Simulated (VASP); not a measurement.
# H22CO12 in VASP: notebook

Runs on H22CO12. Level: PBE+D3(BJ). Tasks: single point.

All numbers are computed with VASP 6.6.1; they aren't measurements. Logs are shortened: lines on timing, memory, paths and dates and some standing lists are left out, and cuts for length are marked.

## Step 1: The cell of the first run

The cell holds a disordered packing, 35 atoms: a = 6.887 Å, b = 6.887 Å, c = 6.887 Å, α = 90.00°, β = 90.00°, γ = 90.00°.

## Step 2: Single point, PBE+D3(BJ)

INCAR reads:

```
  PREC = Accurate
  ENCUT = 520
  EDIFF = 1E-6
  ISMEAR = -1
  SIGMA = 0.02
  LREAL = Auto
  LASPH = T
  NELM = 120
  ALGO = Normal
  ISIF = 2
  LWAVE = F
  LCHARG = T
  GGA = PE
  IVDW = 12
  LELF = T
  LVHAR = T
  NBANDS = 72
  GGA_COMPAT = F
```

KPOINTS reads:

```
regular mesh
0
Gamma
  1 1 1
```

POSCAR reads:

```
H22CO12
1.0
    6.8873110000      0.0000000000      0.0000000000
    0.0000000000      6.8873110000      0.0000000000
    0.0000000000      0.0000000000      6.8873110000
O H C
12 22 1
Direct
    0.5189688690      0.2455675372      0.5904917028
    0.4091001553      0.2730964233      0.1612530638
    0.2930171151      0.7781556547      0.7351199910
    0.9460005509      0.1134550189      0.0458524379
    0.1900161035      0.8639220735      0.2443914613
    0.0709856140      0.5511149417      0.9580807372
    0.0521684007      0.4991062550      0.4231840264
    0.1635906960      0.1387769479      0.7321435027
    0.7498136791      0.4792291215     -0.1783860203
    0.6755466684      0.9468136403      0.8468471948
    0.6950898544      0.6028332393      0.3164224761
    0.7504960935      0.9212013223      0.3946242590
    0.6155522816      0.3236967229      0.6375782943
    0.5703096608      0.1609045969      0.4839043859
    0.3959019710      0.3129813653      0.3009447374
    0.5089940036      0.3469568893      0.0995163424
    0.4029293871      0.8092272877      0.8182438691
    0.2363331640      0.9197493768      0.7065311847
    0.8110857779      0.0687496180      0.0287194814
    0.9854789482      0.0562193286      0.1638810851
    0.1303411448      0.7906133468      0.1362796017
    0.2787444911      0.9556705077      0.1843825551
    0.1435974069      0.6574989862      0.8972587415
    0.1687886608      0.4749458824      1.0435132086
    0.1446863660      0.5725746957      0.5122028031
    0.0837482147      0.3747326061      0.4918320082
    0.0885541542      0.1500150059      0.8464987279
    0.2922330645      0.1869089402      0.7351780688
    0.8831748704      0.4390683098     -0.1210051354
    0.7043387470      0.5712243864     -0.0781437051
    0.6170187465      1.0654085462      0.7971325819
    0.8003123425      0.9250054194      0.7763262034
    0.8424042417      0.5867311640      0.3511094533
    0.4853418119      0.7875352224      0.4074304181
    0.6441556073      0.7798544309      0.3722062210
```

Potentials or basis: VASP PAW PBE potentials, release 64 (O, H, C).

Launch:

```
$ cat potpaw_PBE.64/O/POTCAR potpaw_PBE.64/H/POTCAR potpaw_PBE.64/C/POTCAR > POTCAR
$ mpirun -np 1 vasp_gam > vasp.out
```

OUTCAR:

```text
PREC = Accurate
   ENCUT = 520
   EDIFF = 1E-6
   ISMEAR = -1
   LREAL = Auto
   LASPH = T
   NELM = 120
   ISIF = 2
   GGA = PE
   IVDW = 12
 IVDW          = 12

 ion  position               nearest neighbor table
   1  0.519  0.246  0.590-  13 0.91  14 1.00
   2  0.409  0.273  0.161-  16 0.96  15 1.00
   3  0.293  0.778  0.735-  17 0.97  18 1.07
   4  0.946  0.113  0.046-  20 0.94  19 0.99
   5  0.190  0.864  0.244-  22 0.97  21 0.99
   6  0.071  0.551  0.958-  23 0.98  24 1.04
   7  0.052  0.499  0.423-  26 1.00  25 1.02
   8  0.164  0.139  0.732-  27 0.95  28 0.95
   9  0.750  0.479  0.822-  30 0.99  29 1.04
  10  0.676  0.947  0.847-  31 0.97  32 1.00
  11  0.695  0.603  0.316-  33 1.05  35 1.33
  12  0.750  0.921  0.395-  35 1.23
  13  0.616  0.324  0.638-   1 0.91
  14  0.570  0.161  0.484-   1 1.00
  15  0.396  0.313  0.301-   2 1.00
  16  0.509  0.347  0.100-   2 0.96
  17  0.403  0.809  0.818-   3 0.97
[... 15 lines left out ...]
  33  0.842  0.587  0.351-  11 1.05
  34  0.485  0.788  0.407-  35 1.12
  35  0.644  0.780  0.372-  34 1.12  12 1.23  11 1.33

  LATTYP: Found a simple cubic cell.
 ALAT       =     6.8873110000

  Lattice vectors:

 A1 = (   6.8873110000,   0.0000000000,   0.0000000000)
 A2 = (   0.0000000000,   6.8873110000,   0.0000000000)
 A3 = (   0.0000000000,   0.0000000000,   6.8873110000)

Analysis of symmetry for initial positions (statically):
=====================================================================
 Subroutine PRICEL returns:
 Original cell was already a primitive cell.

 Routine SETGRP: Setting up the symmetry group for a
 simple cubic supercell.

 Subroutine GETGRP returns: Found  1 space group operations
 (whereof  1 operations were pure point group operations)
 out of a pool of 48 trial point group operations.

The static configuration has the point symmetry C_1 .

Analysis of symmetry for dynamics (positions and initial velocities):
=====================================================================
 Subroutine PRICEL returns:
 Original cell was already a primitive cell.

 Routine SETGRP: Setting up the symmetry group for a
 simple cubic supercell.

 Subroutine GETGRP returns: Found  1 space group operations
 (whereof  1 operations were pure point group operations)
 out of a pool of 48 trial point group operations.

The dynamic configuration has the point symmetry C_1 .

 Subroutine INISYM returns: Found  1 space group operations
 (whereof  1 operations are pure point group operations),
 and found     1 'primitive' translations

----------------------------------------------------------------------------------------

                                     Primitive cell

  volume of cell :     326.7000

  direct lattice vectors                    reciprocal lattice vectors
     6.887311000  0.000000000  0.000000000     0.145194547  0.000000000  0.000000000
     0.000000000  6.887311000  0.000000000     0.000000000  0.145194547  0.000000000
     0.000000000  0.000000000  6.887311000     0.000000000  0.000000000  0.145194547

  length of vectors
     6.887311000  6.887311000  6.887311000     0.145194547  0.145194547  0.145194547

  position of ions in fractional coordinates (direct lattice)
     0.518968869  0.245567537  0.590491703
     0.409100155  0.273096423  0.161253064
     0.293017115  0.778155655  0.735119991
     0.946000551  0.113455019  0.045852438
     0.190016103  0.863922073  0.244391461
     0.070985614  0.551114942  0.958080737
[... 27 lines left out ...]
     0.485341812  0.787535222  0.407430418
     0.644155607  0.779854431  0.372206221

  ion indices of the primitive-cell ions
   primitive index   ion index
                 1           1
                 2           2
                 3           3
                 4           4
                 5           5
                 6           6
[... 27 lines left out ...]
                34          34
                35          35

----------------------------------------------------------------------------------------

 KPOINTS: regular mesh

Automatic generation of k-mesh.
 Grid dimensions read from file:
 generate k-points for:    1    1    1

 Generating k-lattice:

  Cartesian coordinates                     Fractional coordinates (reciprocal lattice)
     0.145194547  0.000000000  0.000000000     1.000000000  0.000000000  0.000000000
     0.000000000  0.145194547  0.000000000     0.000000000  1.000000000  0.000000000
     0.000000000  0.000000000  0.145194547     0.000000000  0.000000000  1.000000000

  Length of vectors
     0.145194547  0.145194547  0.145194547

  Shift w.r.t. Gamma in fractional coordinates (k-lattice)
     0.000000000  0.000000000  0.000000000

 Subroutine IBZKPT returns following result:
 ===========================================

 Found      1 irreducible k-points:

 Following reciprocal coordinates:
            Coordinates               Weight
  0.000000  0.000000  0.000000      1.000000
   k-points           NKPTS =      1   k-points in BZ     NKDIM =      1   number of bands    NBANDS=     72
   number of dos      NEDOS =    301   number of ions     NIONS =     35
   total plane-waves  NPLWV = 157464
   dimension x,y,z NGX =    54 NGY =   54 NGZ =   54
   dimension x,y,z NGXF=   108 NGYF=  108 NGZF=  108
   ions per type =              12  22   1
   NGX,Y,Z   is equivalent  to a cutoff of  13.03, 13.03, 13.03 a.u.
   NGXF,Y,Z  is equivalent  to a cutoff of  26.07, 26.07, 26.07 a.u.
 SYSTEM =  unknown system
   PREC   = accura    normal or accurate (medium, high low for compatibility)
   ISTART =      0    job   : 0-new  1-cont  2-samecut
   ICHARG =      2    charge: 1-file 2-atom 10-const
   ISPIN  =      1    spin polarized calculation?
   LNONCOLLINEAR =      F non collinear calculations
   LSORBIT =      F    spin-orbit coupling
   LASPH  =      T    aspherical Exc in radial PAW
   ENCUT  =  520.0 eV  38.22 Ry    6.18 a.u.  12.81 12.81 12.81*2*pi/ulx,y,z
   NELM   =    120;   NELMIN=  2; NELMDL= -5     # of ELM steps
   EDIFF  = 0.1E-05   stopping-criterion for ELM
   LREAL  =      T    real-space projection
   EDIFFG = 0.1E-04   stopping-criterion for IOM
   NSW    =      0    number of steps for IOM
   IBRION =     -1    ionic relax: 0-MD 1-quasi-New 2-CG
   NFREE  =      0    steps in history (QN), initial steepest desc. (CG)
   ISIF   =      2    stress and relaxation
   ISYM   =      2    0-nonsym 1-usesym 2-fastsym
   POTIM  = 0.5000    time-step for ionic-motion
   TEBEG  =    0.0;   TEEND  =   0.0 temperature during run
   PSTRESS=    0.0 pullay stress
   NELECT =      98.0000    total number of electrons
   NUPDOWN=      -1.0000    fix difference up-down
   EMIN   =  10.00;   EMAX   =-10.00  energy-range for DOS
   EFERMI =   0.00;   METHOD = LEGACY
   ISMEAR =    -1;   SIGMA  =   0.02  broadening in eV -4-tet -1-fermi 0-gaus
   EFERMI_NEDOS =   21; number of points for ismear=-14 and -15
   IALGO  =     38    algorithm
   IMIX   =      4    mixing-type and parameters
     AMIX     =   0.40;   BMIX     =  1.00
     AMIX_MAG =   1.60;   BMIX_MAG =  1.00
  volume/ion in A,a.u.               =       9.33        62.99
  Fermi-wavevector in a.u.,A,eV,Ry     =   1.095890  2.070933 16.340270  1.200976
  Thomas-Fermi vector in A             =   2.232222
   LORBIT       =      0    0 simple, 1 ext, 2 COOP (PROOUT), +10 PAW based schemes
   GGA     = PE    functional components
   LHFCALC =     F    Hartree Fock is set to
   AEXX    =    0.0000 exact exchange contribution
   IVDW    =    12    specifies the selected vdW correction
   LEPSILON=     F    determine dielectric tensor
   LRPA    =     F    only Hartree local field effects (RPA)
 non-spin polarized calculation
  energy-cutoff  :      520.00
  volume of cell :      326.70
 maximum number of plane-waves:      4367
 NGX is ok and might be reduce to    50

 number of electron      97.9999994 magnetization

 Free energy of the ion-electron system (eV)
  ---------------------------------------------------
  ext. energy  EPLUGINS =         0.00000000
  ---------------------------------------------------
  free energy    TOTEN  =      -174.71599076 eV

  energy without entropy =     -174.71599076  energy(sigma->0) =     -174.71599076

 E-fermi :  -2.3559     XC(G=0):  -7.3332

 val. band max:       -2.9119925138   @ k =   0.0000   0.0000   0.0000
 cond. band min:       1.6134983144   @ k =   0.0000   0.0000   0.0000
 fundamental gap:      4.5254908281
 Fermi energy:        -2.3558952764

 k-point     1 :       0.0000    0.0000    0.0000
  band No.  band energies     occupation
      1     -23.8945      2.00000
      2     -22.3833      2.00000
      3     -22.0407      2.00000
      4     -21.9625      2.00000
      5     -21.8560      2.00000
      6     -21.7635      2.00000
[... 53 lines left out ...]
     60       6.3332      0.00000
     61       6.5071      0.00000
 [bands above 61 left out]

------------------------ aborting loop because EDIFF is reached ----------------------------------------

 Edisp (eV)   -1.37977

 E8    (eV) :    -0.2884

  FORCE on cell =-STRESS in cart. coord.  units (eV):
  Direction    XX          YY          ZZ          XY          YZ          ZX
  --------------------------------------------------------------------------------------
  -------------------------------------------------------------------------------------
  Total       1.97173    -0.35776    -1.30530     5.45026     0.11342    -0.19016
  in kB       9.66961    -1.75449    -6.40133    26.72875     0.55624    -0.93255
  external pressure =        0.50 kB  Pullay stress =        0.00 kB

 VOLUME and BASIS-vectors are now :
 -----------------------------------------------------------------------------
  energy-cutoff  :      520.00
  volume of cell :      326.70
      direct lattice vectors                 reciprocal lattice vectors
     6.887311000  0.000000000  0.000000000     0.145194547  0.000000000  0.000000000
     0.000000000  6.887311000  0.000000000     0.000000000  0.145194547  0.000000000
     0.000000000  0.000000000  6.887311000     0.000000000  0.000000000  0.145194547

 POSITION                                       TOTAL-FORCE (eV/Angst)
 -----------------------------------------------------------------------------------
      3.57430      1.69130      4.06690        -2.840836     -3.103552     -2.070744
      2.81760      1.88090      1.11060        -1.391038     -0.538960      1.217865
      2.01810      5.35940      5.06300        -0.893148      1.464513     -0.351789
      6.51540      0.78140      0.31580        -0.797001      1.108600     -1.106632
      1.30870      5.95010      1.68320        -0.139732     -0.225761     -0.120124
      0.48890      3.79570      6.59860         1.775878     -1.401785      2.462267
[... 27 lines left out ...]
      3.34270      5.42400      2.80610         0.268102     -0.079127     -0.393150
      4.43650      5.37110      2.56350        -1.169750      0.321497      0.511346
 -----------------------------------------------------------------------------------
    total drift:                                0.006003     -0.004985      0.002076

  FREE ENERGIE OF THE ION-ELECTRON SYSTEM (eV)
  ---------------------------------------------------
  free  energy   TOTEN  =      -176.0957561600 eV

  energy  without entropy=     -176.0957561600  energy(sigma->0) =     -176.09575616
```

Run time: 74 s. Hardware: 1 thread of Intel Xeon 8481C, shared host; peak memory 0.36 GiB.

What came out:

```yaml
Free_energy: -176.0958 eV
Pressure: 0.1 GPa
Largest_force: 4.689 eV/Å
Band_gap_on_the_k_mesh: 4.53 eV
Dispersion_energy_per_atom: -0.039 eV
```

Forces on the atoms (eV/Å):
```
O   -2.841 -3.104 -2.071
O   -1.391 -0.539  1.218
O   -0.893  1.465 -0.352
O   -0.797  1.109 -1.107
O   -0.140 -0.226 -0.120
O    1.776 -1.402  2.462
O    2.177 -0.406  2.142
O   -0.514 -0.984 -2.909
O    0.214 -0.568  0.889
O    0.521 -0.694  0.113
O    1.440  0.080  0.425
O    0.157 -0.041  0.004
H    2.980  2.668  1.386
H    0.115  0.452  0.903
H    0.483  0.028 -1.338
H    0.857  0.605  0.028
H    0.523 -0.110 -0.159
H    0.333 -1.553  0.463
H    0.209 -0.032 -0.239
H    0.775 -0.765  1.636
H    0.208  0.082  0.493
H    0.122  0.226 -0.185
H    0.568  0.039 -0.944
H   -1.402  1.075 -1.204
H   -1.091  0.445 -1.228
H   -1.066 -0.004 -0.732
H   -0.779  0.228  2.256
H    1.368  1.009  0.249
H   -1.347  0.922 -0.712
H    0.244 -0.364 -0.646
H    0.061  0.191 -0.654
H   -1.218  0.270  0.272
H   -0.749 -0.344 -0.460
H    0.268 -0.079 -0.393
C   -1.170  0.321  0.511
```

Caveat: the k points lie up to 0.91 Å⁻¹ apart.

## Step 3: Single point, PBE+D3(BJ)

INCAR reads:

```
ALGO = Normal
EDIFF = 1E-6
ENCUT = 520
GGA = PE
GGA_COMPAT = F
ISIF = 2
ISMEAR = -1
IVDW = 12
LASPH = T
LCHARG = F
LREAL = Auto
LWAVE = F
NBANDS = 72
NELM = 120
PREC = Accurate
SIGMA = 0.02
```

KPOINTS reads:

```
k-points
0
Gamma
  1 1 1
```

POSCAR reads:

```
H22CO12
1.0
    6.8873110000      0.0000000000      0.0000000000
    0.0000000000      6.8873110000      0.0000000000
    0.0000000000      0.0000000000      6.8873110000
O H C
12 22 1
Direct
    0.5190995441      0.1930361501      0.5968657434
    0.4293547946      0.2733577734      0.2338067789
    0.3095402545      0.7259146567      0.6885560998
    0.9331798724      0.1417679556      0.0631741474
    0.1640843575      0.8297142383      0.2730819038
    0.0874506756      0.5276950613      0.9556850271
    0.0643211843      0.5043477781      0.3823988782
    0.1377460666      0.1161991959      0.7195115772
    0.7097545036      0.4394312962     -0.2037805466
    0.6366345298      0.9266461178      0.8520741985
    0.6811366584      0.5977514301      0.3960181267
    0.7549100077      0.9101084589      0.3942612727
    0.6129678186      0.3067379998      0.6523590992
    0.5952976423      0.0967286071      0.5228165245
    0.4119895268      0.2462209126      0.3736726859
    0.5754350283      0.2632086746      0.2265760904
    0.4297323005      0.7765149563      0.7432363661
    0.2410374673      0.8535261439      0.6431828039
    0.8357252925      0.0572066515      0.0012341536
    0.9758670692      0.0651633126      0.1672786375
    0.1632857874      0.7595562332      0.1396045568
    0.2663303574      0.9304211760      0.2304237459
    0.1777181254      0.5683640538      0.8513627452
    0.1443088602      0.4088242857      1.0010438036
    0.1131210715      0.6356762458      0.3932884692
    0.1180286472      0.3914735374      0.4338848645
    0.0802780650      0.1148488866      0.8415185549
    0.2608129646      0.1823788704      0.6944219595
    0.8615699218      0.4328975416     -0.1668575733
    0.6298394250      0.4208028358     -0.0794794950
    0.5934101132      1.0242894506      0.7421328876
    0.7425394323      0.8696572581      0.7875933002
    0.8372498352      0.5600589258      0.3927512494
    0.4795921079      0.7826857245      0.3709285090
    0.6408306522      0.7826131272      0.3936078972
```

Potentials or basis: VASP PAW PBE potentials, release 64 (O, H, C).

Launch:

```
$ cat potpaw_PBE.64/O/POTCAR potpaw_PBE.64/H/POTCAR potpaw_PBE.64/C/POTCAR > POTCAR
$ mpirun -np 1 vasp_gam > vasp.out
```

It took 69 s on 1 thread of Intel Xeon 8481C, shared host; peak memory 0.35 GiB.

It converged, with:

```
Free energy                : -175.2306 eV
Pressure                   : 0.4 GPa
Largest force              : 5.189 eV/Å
Band gap on the k mesh     : 4.59 eV
Dispersion energy per atom : -0.040 eV
```

Forces on the atoms (eV/Å):
```
O    0.599  0.482  0.594
O    1.187 -0.533 -0.482
O   -1.283  1.624 -0.972
O   -0.770  0.825 -1.764
O    1.829  1.410 -3.506
O   -0.085  0.538 -0.762
O   -3.386  0.522 -1.215
O    0.815 -0.574 -3.963
O    1.112 -0.292  1.799
O   -1.527  1.706 -0.645
O    2.362 -1.818 -0.081
O    2.484  4.202  0.577
H   -0.550 -0.980 -0.192
H    0.399  0.462 -0.544
H    0.134  0.385 -0.157
H   -1.446  0.136 -0.092
H    0.414  0.013  0.477
H    0.689 -1.783  1.032
H   -0.406  0.192  0.004
H    0.741 -1.238  1.872
H   -0.567  0.083  1.723
H   -1.176 -0.866  1.173
H   -0.106  0.560 -0.201
H    0.073 -0.653  0.763
H    1.410  0.053  0.502
H    1.240 -0.967  1.213
H   -0.509  0.592  2.890
H   -0.058 -0.130  0.883
H   -2.485  0.328 -0.052
H    1.539  0.291 -1.559
H    0.040 -0.533  1.985
H    1.621 -1.326 -0.693
H   -1.384  0.464  0.164
H    0.113  0.863  0.338
C   -3.062 -4.039 -1.109
```

Stress tensor (GPa, compression positive):
```
-2.31  0.66  0.61
 0.66  2.16 -0.76
 0.61 -0.76  1.39
```

Levels at points of the mesh, in eV from the valence-band top:
```
           k point  band 45  band 46  band 47  band 48  band 49  band 50  band 51  band 52  band 53  band 54
(0.00, 0.00, 0.00)    -0.53    -0.48    -0.34    -0.22     0.00     4.59     5.68     7.08     7.35     7.64
```

Caveat: the k points lie up to 0.91 Å⁻¹ apart.
